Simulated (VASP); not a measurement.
# Ta (Im-3m) in VASP: relaxation of cell and atoms with PBE

Aim: the relaxation of cell and atoms of Ta with PBE.

Program: VASP 6.6.1. These are calculated values, not measurements. Logs are shortened: lines on timing, memory, paths and dates and some standing lists are left out, and cuts for length are marked.

### 1 The cell of the first run

It takes space group Im-3m (No. 229, cubic). Conventional cell: a = 3.310 Å, b = 3.310 Å, c = 3.310 Å, α = 90.00°, β = 90.00°, γ = 90.00°. Within 3.8 Å of Ta (site symmetry m-3m) lie 14 Ta at 2.87 to 3.31 Å.

### 2 Relaxation of cell and atoms, PBE

INCAR reads:

```
SYSTEM = Ta
ALGO     = Normal         ! electronic algorithm
EDIFF    = 1E-7           ! SCF threshold, eV
EDIFFG   = -0.005         ! ionic threshold
ENCUT    = 500            ! plane-wave cutoff, eV
GGA      = PE             ! functional
GGA_COMPAT= .False.      
IBRION   = 2              ! ionic algorithm
ISIF     = 3              ! what is computed and relaxed
ISMEAR   = -1             ! smearing method
LASPH    = .True.         ! aspherical terms in the spheres
LCHARG   = .False.        ! write CHGCAR
LREAL    = .False.        ! projectors in reciprocal space
LWAVE    = .False.        ! write WAVECAR
NELM     = 120            ! most SCF steps
NELMIN   = 4            
NSW      = 80             ! ionic steps
PREC     = Accurate       ! precision mode
SIGMA    = 0.5            ! smearing width, eV
```

KPOINTS reads:

```
k-points
0
Gamma
  16 16 16
  0 0 0
```

POSCAR reads:

```
Ta
1.0
   -1.6549278000      1.6549278000      1.6549278000
    1.6549278000     -1.6549278000      1.6549278000
    1.6549278000      1.6549278000     -1.6549278000
Ta
1
Direct
    0.0000000000      0.0000000000      0.0000000000
```

Potentials or basis: VASP PAW PBE potentials, release 64 (Ta_pv).

Launch:

```console
$ cat potpaw_PBE.64/Ta_pv/POTCAR > POTCAR
$ mpirun -np 1 vasp_std > vasp.out
```

OUTCAR:

```text
SYSTEM = Ta
   EDIFF = 1E-7
   EDIFFG = -0.005
   ENCUT = 500
   GGA = PE
   IBRION = 2
   ISIF = 3
   ISMEAR = -1
   LASPH = .True.
   LREAL = .False.
   NELM = 120
   NELMIN = 4
   NSW = 80
   PREC = Accurate

 ion  position               nearest neighbor table
   1  0.000  0.000  0.000-

  LATTYP: Found a body centered cubic cell.
 ALAT       =     3.3098556000

  Lattice vectors:

 A1 = (  -1.6549278000,   1.6549278000,   1.6549278000)
 A2 = (   1.6549278000,  -1.6549278000,   1.6549278000)
 A3 = (   1.6549278000,   1.6549278000,  -1.6549278000)

Analysis of symmetry for initial positions (statically):
=====================================================================
 Subroutine PRICEL returns:
 Original cell was already a primitive cell.

 Routine SETGRP: Setting up the symmetry group for a
 body centered cubic supercell.

 Subroutine GETGRP returns: Found 48 space group operations
 (whereof 48 operations were pure point group operations)
 out of a pool of 48 trial point group operations.

The static configuration has the point symmetry O_h .

Analysis of symmetry for dynamics (positions and initial velocities):
=====================================================================
 Subroutine PRICEL returns:
 Original cell was already a primitive cell.

 Routine SETGRP: Setting up the symmetry group for a
 body centered cubic supercell.

 Subroutine GETGRP returns: Found 48 space group operations
 (whereof 48 operations were pure point group operations)
 out of a pool of 48 trial point group operations.

The dynamic configuration has the point symmetry O_h .

 Subroutine INISYM returns: Found 48 space group operations
 (whereof 48 operations are pure point group operations),
 and found     1 'primitive' translations

----------------------------------------------------------------------------------------

                                     Primitive cell

  volume of cell :      18.1300

  direct lattice vectors                    reciprocal lattice vectors
    -1.654927800  1.654927800  1.654927800     0.000000000  0.302127984  0.302127984
     1.654927800 -1.654927800  1.654927800     0.302127984  0.000000000  0.302127984
     1.654927800  1.654927800 -1.654927800     0.302127984  0.302127984  0.000000000

  length of vectors
     2.866419032  2.866419032  2.866419032     0.427273493  0.427273493  0.427273493

  position of ions in fractional coordinates (direct lattice)
     0.000000000  0.000000000  0.000000000

  ion indices of the primitive-cell ions
   primitive index   ion index
                 1           1

----------------------------------------------------------------------------------------

 KPOINTS: k-points

Automatic generation of k-mesh.
 Grid dimensions read from file:
 generate k-points for:   16   16   16

 Generating k-lattice:

  Cartesian coordinates                     Fractional coordinates (reciprocal lattice)
     0.000000000  0.018882999  0.018882999     0.062500000  0.000000000  0.000000000
     0.018882999  0.000000000  0.018882999     0.000000000  0.062500000  0.000000000
     0.018882999  0.018882999  0.000000000     0.000000000  0.000000000  0.062500000

  Length of vectors
     0.026704593  0.026704593  0.026704593

  Shift w.r.t. Gamma in fractional coordinates (k-lattice)
     0.000000000  0.000000000  0.000000000

 Subroutine IBZKPT returns following result:
 ===========================================

 Found    145 irreducible k-points:

 Following reciprocal coordinates:
            Coordinates               Weight
  0.000000  0.000000  0.000000      1.000000
  0.062500  0.000000  0.000000     12.000000
  0.125000  0.000000  0.000000     12.000000
  0.187500  0.000000  0.000000     12.000000
  0.250000  0.000000  0.000000     12.000000
  0.312500  0.000000  0.000000     12.000000
[... 16 lines left out ...]
  0.187500  0.187500  0.000000     24.000000
  0.250000  0.187500  0.000000     48.000000
 [... further k-points ...]
   k-points           NKPTS =    145   k-points in BZ     NKDIM =    145   number of bands    NBANDS=      9
   number of dos      NEDOS =    301   number of ions     NIONS =      1
   total plane-waves  NPLWV =  13824
   dimension x,y,z NGX =    24 NGY =   24 NGZ =   24
   dimension x,y,z NGXF=    48 NGYF=   48 NGZF=   48
   ions per type =               1
   NGX,Y,Z   is equivalent  to a cutoff of  13.92, 13.92, 13.92 a.u.
   NGXF,Y,Z  is equivalent  to a cutoff of  27.84, 27.84, 27.84 a.u.
 SYSTEM =  Ta
   PREC   = accura    normal or accurate (medium, high low for compatibility)
   ISTART =      0    job   : 0-new  1-cont  2-samecut
   ICHARG =      2    charge: 1-file 2-atom 10-const
   ISPIN  =      1    spin polarized calculation?
   LNONCOLLINEAR =      F non collinear calculations
   LSORBIT =      F    spin-orbit coupling
   LASPH  =      T    aspherical Exc in radial PAW
   ENCUT  =  500.0 eV  36.75 Ry    6.06 a.u.   5.23  5.23  5.23*2*pi/ulx,y,z
   NELM   =    120;   NELMIN=  4; NELMDL= -5     # of ELM steps
   EDIFF  = 0.1E-06   stopping-criterion for ELM
   LREAL  =      F    real-space projection
   EDIFFG = -.5E-02   stopping-criterion for IOM
   NSW    =     80    number of steps for IOM
   IBRION =      2    ionic relax: 0-MD 1-quasi-New 2-CG
   NFREE  =      1    steps in history (QN), initial steepest desc. (CG)
   ISIF   =      3    stress and relaxation
   ISYM   =      2    0-nonsym 1-usesym 2-fastsym
   POTIM  = 0.5000    time-step for ionic-motion
   TEBEG  =    0.0;   TEEND  =   0.0 temperature during run
   PSTRESS=    0.0 pullay stress
   NELECT =      11.0000    total number of electrons
   NUPDOWN=      -1.0000    fix difference up-down
   EMIN   =  10.00;   EMAX   =-10.00  energy-range for DOS
   EFERMI =   0.00;   METHOD = LEGACY
   ISMEAR =    -1;   SIGMA  =   0.50  broadening in eV -4-tet -1-fermi 0-gaus
   EFERMI_NEDOS =   21; number of points for ismear=-14 and -15
   IALGO  =     38    algorithm
   IMIX   =      4    mixing-type and parameters
     AMIX     =   0.40;   BMIX     =  1.00
     AMIX_MAG =   1.60;   BMIX_MAG =  1.00
  volume/ion in A,a.u.               =      18.13       122.35
  Fermi-wavevector in a.u.,A,eV,Ry     =   1.385926  2.619020 26.133943  1.920791
  Thomas-Fermi vector in A             =   2.510290
   LORBIT       =      0    0 simple, 1 ext, 2 COOP (PROOUT), +10 PAW based schemes
   GGA     = PE    functional components
   LHFCALC =     F    Hartree Fock is set to
   AEXX    =    0.0000 exact exchange contribution
   IVDW    =     0    specifies the selected vdW correction
   LEPSILON=     F    determine dielectric tensor
   LRPA    =     F    only Hartree local field effects (RPA)
 conjugate gradient relaxation of ions
 non-spin polarized calculation
  energy-cutoff  :      500.00
  volume of cell :       18.13
 maximum number of plane-waves:       474
 NGX is ok and might be reduce to    24

--------------------------------------- Ionic step        1  -------------------------------------------

 number of electron      11.0000001 magnetization

 Free energy of the ion-electron system (eV)
  ---------------------------------------------------
  ext. energy  EPLUGINS =         0.00000000
  ---------------------------------------------------
  free energy    TOTEN  =       -12.27058672 eV

  energy without entropy =      -11.44818817  energy(sigma->0) =      -11.85938744

------------------------ aborting loop because EDIFF is reached ----------------------------------------

  FORCE on cell =-STRESS in cart. coord.  units (eV):
  Direction    XX          YY          ZZ          XY          YZ          ZX
  --------------------------------------------------------------------------------------
  -------------------------------------------------------------------------------------
  Total        0.6529176      0.6529176      0.6529176      0.0000000      0.0000000      0.0000000
  in kB       57.6994657     57.6994657     57.6994657      0.0000000      0.0000000      0.0000000
  external PRESSURE =      57.6994657 kB  Pullay stress =       0.0000000 kB
[... 90 lines left out ...]
  energy  without entropy=      -11.4341104374  energy(sigma->0) =      -11.85714578

--------------------------------------- Ionic step        4  -------------------------------------------

 number of electron      10.9999999 magnetization

 Free energy of the ion-electron system (eV)
  ---------------------------------------------------
  ext. energy  EPLUGINS =         0.00000000
  ---------------------------------------------------
  free energy    TOTEN  =       -12.28018546 eV

  energy without entropy =      -11.43458888  energy(sigma->0) =      -11.85738717

 E-fermi :   5.4477     XC(G=0): -12.4297

 val. band max:        5.4359067734   @ k =  -0.3750   0.3750   0.1875
 cond. band min:       5.4715737126   @ k =   0.1875   0.0000   0.0000
 fundamental gap:      0.0356669392
 Fermi energy:         5.4476916927

 k-point     1 :       0.0000    0.0000    0.0000
  band No.  band energies     occupation
      1     -27.9820      2.00000
      2     -27.9820      2.00000
      3     -27.9820      2.00000
      4      -2.5794      2.00000
      5       5.9460      0.53924
      6       5.9460      0.53924
      7       5.9460      0.53924
      8       9.0912      0.00137
      9       9.0912      0.00137
[... 265 lines left out ...]
 k-point    24 :       0.2500    0.1875    0.0000
  band No.  band energies     occupation
      1     -28.8026      2.00000
      2     -28.3220      2.00000
      3     -28.0717      2.00000
      4       1.5622      1.99916
      5       4.0253      1.89010
      6       4.6229      1.67766
      7       8.4609      0.00482
      8       9.8745      0.00029
      9      11.6716      0.00001

 [... further k-points ...]

------------------------ aborting loop because EDIFF is reached ----------------------------------------

  FORCE on cell =-STRESS in cart. coord.  units (eV):
  Direction    XX          YY          ZZ          XY          YZ          ZX
  --------------------------------------------------------------------------------------
  -------------------------------------------------------------------------------------
  Total        0.0001425      0.0001425      0.0001425      0.0000000      0.0000000      0.0000000
  in kB        0.0122239      0.0122239      0.0122239      0.0000000      0.0000000      0.0000000
  external PRESSURE =       0.0122239 kB  Pullay stress =       0.0000000 kB
[... 16 lines left out ...]
  FREE ENERGIE OF THE ION-ELECTRON SYSTEM (eV)
  ---------------------------------------------------
  free  energy   TOTEN  =       -12.2801854567 eV

  energy  without entropy=      -11.4345888788  energy(sigma->0) =      -11.85738717

 reached required accuracy - stopping structural energy minimisation
```

It took 29 s on 1 thread of Intel Xeon 8481C, shared host; peak memory 0.17 GiB.

What came out:

```yaml
Free_energy: -12.2802 eV
Relaxed_volume: 18.68 Å³/atom
Relaxed_cell: a = 2.895 Å, b = 2.895 Å, c = 2.895 Å, α = 109.47°, β = 109.47°, γ = 109.47°
Space_group_after_relaxing_to_0.1_Å: Im-3m (No. 229)
Energy_gained_by_relaxing: 9.6 meV/atom
Ionic_steps: 4
Pressure_after_relaxing: 0.0 GPa
Band_gap_on_the_k_mesh: zero (an odd number of electrons rules out a gap without spin polarisation)
```

The path:
```csv
step,energy change (eV),largest force (eV/Å),pressure (GPa),volume (Å³)
1,0.0000,0.0000,5.77,18.13
2,0.0315,0.0000,-10.23,19.90
3,-0.0096,0.0000,-0.11,18.69
4,-0.0096,0.0000,0.00,18.68
```

Final structure:
```
Ta
1.0
    -1.67142    1.67142    1.67142
     1.67142   -1.67142    1.67142
     1.67142    1.67142   -1.67142
Ta
1
Cartesian
  0.0000 0.0000 0.0000
```

Caveat: so wide a smearing shifts energies and pressures; spin-orbit coupling is left out, which moves the levels of the heavy elements.

The gap in the log of VASP goes by the Fermi energy; the results here count the filled bands.